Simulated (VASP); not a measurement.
Here is a VASP 6.6.1 calculation.

INCAR

```
SYSTEM = BN
PREC = Accurate
ENCUT = 600
EDIFF = 1E-6
ISMEAR = 0
SIGMA = 0.01
LREAL = .False.
LASPH = .True.
NELM = 120
ALGO = Normal
ISIF = 2
LWAVE = .False.
LCHARG = .False.
GGA = PE
NBANDS = 11
GGA_COMPAT = .False.
```

File KPOINTS:

```
Automatic mesh
0
Gamma
  10 10 10
  0 0 0
```

The input POSCAR:

```
BN
1.0
    0.0000000000      1.8048254535      1.8048254535
    1.8048254535      0.0000000000      1.8048254535
    1.8048254535      1.8048254535      0.0000000000
B N
1 1
Direct
    0.0000000000      0.0000000000      0.0000000000
    0.2500000000      0.2500000000      0.2500000000
```

Potentials or basis: VASP PAW PBE potentials, release 64 (B, N).

Run with:

```console
$ cat potpaw_PBE.64/B/POTCAR potpaw_PBE.64/N/POTCAR > POTCAR
$ mpirun -np 1 vasp_std > vasp.out
```

(1) Estimate the pressure.

(2) Estimate the band gap on the k mesh.

Results:

(1) 4.7 GPa.

(2) 4.46 eV (least direct gap 8.84 eV).

Caveat: the cell stands under pressure.

Run time: the PBE single point behind this (2 atoms in its input) took 5.6 s of wall time on one MPI rank of Intel Xeon 8481C. The host was shared with other jobs, which can slow a run.
